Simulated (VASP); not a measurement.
# W in VASP: further runs

The runs below take W through single point, with PBE.

All numbers are computed with VASP 6.6.1; they aren't measurements. Logs are shortened: lines on timing, memory, paths and dates and some standing lists are left out, and cuts for length are marked.

## Step 1: The cell of the first run

The cell holds a slab with vacuum, 7 atoms: a = 3.183 Å, b = 3.183 Å, c = 25.550 Å, α = 90.00°, β = 90.00°, γ = 90.00°.

## Step 2: Single point, PBE

INCAR

```
SYSTEM = W
PREC     = Accurate       ! precision mode
ENCUT    = 520            ! plane-wave cutoff, eV
EDIFF    = 1E-6           ! SCF threshold, eV
ISMEAR   = -1             ! smearing method
SIGMA    = 0.08           ! smearing width, eV
LREAL    = .False.        ! projectors in reciprocal space
LASPH    = .True.         ! aspherical terms in the spheres
NELM     = 80             ! most SCF steps
ALGO     = Normal         ! electronic algorithm
ISIF     = 2              ! what is computed and relaxed
LWAVE    = .False.        ! write WAVECAR
LCHARG   = .True.         ! write CHGCAR
LDIPOL   = .True.       
IDIPOL   = 3            
DIPOL    = 0.5 0.5 0.500
GGA      = PE             ! functional
LELF     = .True.         ! ELF
LVHAR    = .True.       
LVACPOTAV= .True.       
NBANDS   = 58             ! bands
```

KPOINTS

```
Automatic mesh
0
Gamma
  11 11 1
  0 0 0
```

POSCAR

```
W
1.0
    3.1834185694      0.0000000000      0.0000000000
    0.0000000000      3.1834185694      0.0000000000
    0.0000000000      0.0000000000     25.5503000000
W
7
Direct
    0.0000000000      0.0000000000      0.3131087363
    0.5000000000      0.5000000000      0.3754058242
    0.0000000000      0.0000000000      0.4377029121
    0.5000000000      0.5000000000      0.5000000000
    0.0000000000      0.0000000000      0.5622970879
    0.5000000000      0.5000000000      0.6245941758
    0.0000000000      0.0000000000      0.6868912637
```

Potentials or basis: VASP PAW PBE potentials, release 64 (W_sv).

The run is started by

```console
$ cat potpaw_PBE.64/W_sv/POTCAR > POTCAR
$ mpirun -np 1 vasp_std > vasp.out
```

OUTCAR:

```text
SYSTEM = W
   PREC = Accurate
   ENCUT = 520
   EDIFF = 1E-6
   ISMEAR = -1
   LREAL = .False.
   LASPH = .True.
   NELM = 80
   ISIF = 2
   GGA = PE

 ion  position               nearest neighbor table
   1  0.000  0.000  0.313-   2 2.76   2 2.76   2 2.76   2 2.76   3 3.18
   2  0.500  0.500  0.375-   1 2.76   3 2.76   1 2.76   3 2.76   1 2.76   3 2.76   1 2.76   3 2.76
                             4 3.18
   3  0.000  0.000  0.438-   2 2.76   4 2.76   2 2.76   4 2.76   2 2.76   4 2.76   2 2.76   4 2.76
                             1 3.18   5 3.18
   4  0.500  0.500  0.500-   3 2.76   5 2.76   3 2.76   5 2.76   3 2.76   5 2.76   3 2.76   5 2.76
                             2 3.18   6 3.18
   5  0.000  0.000  0.562-   4 2.76   6 2.76   4 2.76   6 2.76   4 2.76   6 2.76   4 2.76   6 2.76
                             3 3.18   7 3.18
   6  0.500  0.500  0.625-   5 2.76   7 2.76   5 2.76   7 2.76   5 2.76   7 2.76   5 2.76   7 2.76
                             4 3.18
   7  0.000  0.000  0.687-   6 2.76   6 2.76   6 2.76   6 2.76   5 3.18

  LATTYP: Found a simple tetragonal cell.
 ALAT       =     3.1834185694
 C/A-ratio  =     8.0260573478

  Lattice vectors:

 A1 = (   3.1834185694,   0.0000000000,   0.0000000000)
 A2 = (   0.0000000000,   3.1834185694,   0.0000000000)
 A3 = (   0.0000000000,   0.0000000000,  25.5503000000)

Analysis of symmetry for initial positions (statically):
=====================================================================
 Subroutine PRICEL returns:
 Original cell was already a primitive cell.

 Routine SETGRP: Setting up the symmetry group for a
 simple tetragonal supercell.

 Subroutine GETGRP returns: Found 16 space group operations
 (whereof 16 operations were pure point group operations)
 out of a pool of 16 trial point group operations.

The static configuration has the point symmetry D_4h.

Analysis of symmetry for dynamics (positions and initial velocities):
=====================================================================
 Subroutine PRICEL returns:
 Original cell was already a primitive cell.

 Routine SETGRP: Setting up the symmetry group for a
 simple tetragonal supercell.

 Subroutine GETGRP returns: Found 16 space group operations
 (whereof 16 operations were pure point group operations)
 out of a pool of 16 trial point group operations.

The dynamic configuration has the point symmetry D_4h.

 Subroutine INISYM returns: Found 16 space group operations
 (whereof 16 operations are pure point group operations),
 and found     1 'primitive' translations

[... 108 lines left out ...]
   POTIM  = 0.5000    time-step for ionic-motion
   TEBEG  =    0.0;   TEEND  =   0.0 temperature during run
   PSTRESS=    0.0 pullay stress
   NELECT =      98.0000    total number of electrons
   NUPDOWN=      -1.0000    fix difference up-down
   EMIN   =  10.00;   EMAX   =-10.00  energy-range for DOS
   EFERMI =   0.00;   METHOD = LEGACY
   ISMEAR =    -1;   SIGMA  =   0.08  broadening in eV -4-tet -1-fermi 0-gaus
   EFERMI_NEDOS =   21; number of points for ismear=-14 and -15
   IALGO  =     38    algorithm
   IMIX   =      4    mixing-type and parameters
     AMIX     =   0.40;   BMIX     =  1.00
     AMIX_MAG =   1.60;   BMIX_MAG =  1.00
  volume/ion in A,a.u.               =      36.99       249.62
  Fermi-wavevector in a.u.,A,eV,Ry     =   1.184193  2.237800 19.079616  1.402312
  Thomas-Fermi vector in A             =   2.320412
   LORBIT       =      0    0 simple, 1 ext, 2 COOP (PROOUT), +10 PAW based schemes
   GGA     = PE    functional components
   LHFCALC =     F    Hartree Fock is set to
   AEXX    =    0.0000 exact exchange contribution
   IVDW    =     0    specifies the selected vdW correction
   LEPSILON=     F    determine dielectric tensor
   LRPA    =     F    only Hartree local field effects (RPA)
 non-spin polarized calculation
  energy-cutoff  :      520.00
  volume of cell :      258.93
 maximum number of plane-waves:      7048
 NGX is ok and might be reduce to    24

 dipolmoment           0.000000      0.000000     -0.000000 electrons x Angstroem

 number of electron      97.9999980 magnetization

 dipolmoment           0.000000      0.000000      0.000000 electrons x Angstroem

 Free energy of the ion-electron system (eV)
  ---------------------------------------------------
  ext. energy  EPLUGINS =         0.00000000
  ---------------------------------------------------
  free energy    TOTEN  =       -85.35533738 eV

  energy without entropy =      -85.22331499  energy(sigma->0) =      -85.28932619

 E-fermi :   2.5573     XC(G=0):  -6.8834

 val. band max:        2.5366106249   @ k =   0.3636   0.1818   0.0000
 cond. band min:       2.5680443763   @ k =   0.0909   0.0000   0.0000
 fundamental gap:      0.0314337514
 Fermi energy:         2.5573351922

 k-point     1 :       0.0000    0.0000    0.0000
  band No.  band energies     occupation
      1     -71.5619      2.00000
      2     -71.5317      2.00000
      3     -71.4344      2.00000
      4     -71.4299      2.00000
      5     -71.3425      2.00000
      6     -71.3178      2.00000
[... 1270 lines left out ...]
     57       5.4914      0.00000
     58       5.7057      0.00000

------------------------ aborting loop because EDIFF is reached ----------------------------------------

  FORCE on cell =-STRESS in cart. coord.  units (eV):
  Direction    XX          YY          ZZ          XY          YZ          ZX
  --------------------------------------------------------------------------------------
  -------------------------------------------------------------------------------------
  Total       -8.4946928     -8.4946928     -6.1113159      0.0000000      0.0000000      0.0000000
  in kB      -52.5623492    -52.5623492    -37.8148013      0.0000000      0.0000000      0.0000000
  external PRESSURE =     -47.6464999 kB  Pullay stress =       0.0000000 kB

 VOLUME and BASIS-vectors are now :
 -----------------------------------------------------------------------------
  energy-cutoff  :      520.00
  volume of cell :      258.93
      direct lattice vectors                 reciprocal lattice vectors
     3.183418569  0.000000000  0.000000000     0.314127715  0.000000000  0.000000000
     0.000000000  3.183418569  0.000000000     0.000000000  0.314127715  0.000000000
     0.000000000  0.000000000 25.550300000     0.000000000  0.000000000  0.039138484

 POSITION                                       TOTAL-FORCE (eV/Angst)
 -----------------------------------------------------------------------------------
      0.00000      0.00000      8.00002         0.000000     -0.000000      1.730172
      1.59171      1.59171      9.59173        -0.000000      0.000000     -1.660774
      0.00000      0.00000     11.18344         0.000000      0.000000      0.024988
      1.59171      1.59171     12.77515         0.000000      0.000000      0.000000
      0.00000      0.00000     14.36686        -0.000000      0.000000     -0.024988
      1.59171      1.59171     15.95857         0.000000      0.000000      1.660774
      0.00000      0.00000     17.55028        -0.000000     -0.000000     -1.730172
 -----------------------------------------------------------------------------------
    total drift:                                0.000000      0.000000     -0.000000

  FREE ENERGIE OF THE ION-ELECTRON SYSTEM (eV)
  ---------------------------------------------------
  free  energy   TOTEN  =       -85.3553373768 eV

  energy  without entropy=      -85.2233149933  energy(sigma->0) =      -85.28932619

 vacuum level on the upper side and lower side of the slab         6.747         6.747
```

OSZICAR:

```text
N       E                     dE             d eps       ncg     rms          rms(c)
DAV:   1     0.127360230157E+04    0.12736E+04   -0.61783E+04  2940   0.170E+03
DAV:   2    -0.294865894815E+02   -0.13031E+04   -0.12786E+04  2706   0.539E+02
DAV:   3    -0.889279558714E+02   -0.59441E+02   -0.57432E+02  3028   0.113E+02
[... 22 lines left out ...]
DAV:  26    -0.853553256860E+02   -0.11800E-04   -0.14894E-06  1854   0.543E-03    0.271E-03
DAV:  27    -0.853553322349E+02   -0.65489E-05   -0.69302E-07  1716   0.710E-03    0.108E-03
DAV:  28    -0.853553344634E+02   -0.22285E-05   -0.29288E-07  1508   0.296E-03    0.830E-04
DAV:  29    -0.853553368694E+02   -0.24060E-05   -0.16055E-07  1564   0.150E-03    0.844E-04
DAV:  30    -0.853553373768E+02   -0.50741E-06   -0.37930E-08  1454   0.151E-03
   1 F= -.85355337E+02 E0= -.85289326E+02  d E =-.132022E+00
```

Wall time 12 min (1 thread of Intel Xeon Platinum 8259CL at 2.50GHz (Skylake/Cascade Lake), shared host); peak memory 0.44 GiB.

What came out:

- Free energy: -85.3553 eV
- Largest force: 1.730 eV/Å
- Band gap on the k mesh: zero (bands 49 and 50 overlap by 1.93 eV)

Forces on the atoms (eV/Å):
```
W    0.000  0.000  1.730
W    0.000  0.000 -1.661
W    0.000  0.000  0.025
W    0.000  0.000  0.000
W    0.000  0.000 -0.025
W    0.000  0.000  1.661
W    0.000  0.000 -1.730
```

Caveat: spin-orbit coupling is left out, which moves the levels of the heavy elements.

[end of part 1 of 2]

The gap in the log of VASP goes by the Fermi energy; the results here count the filled bands.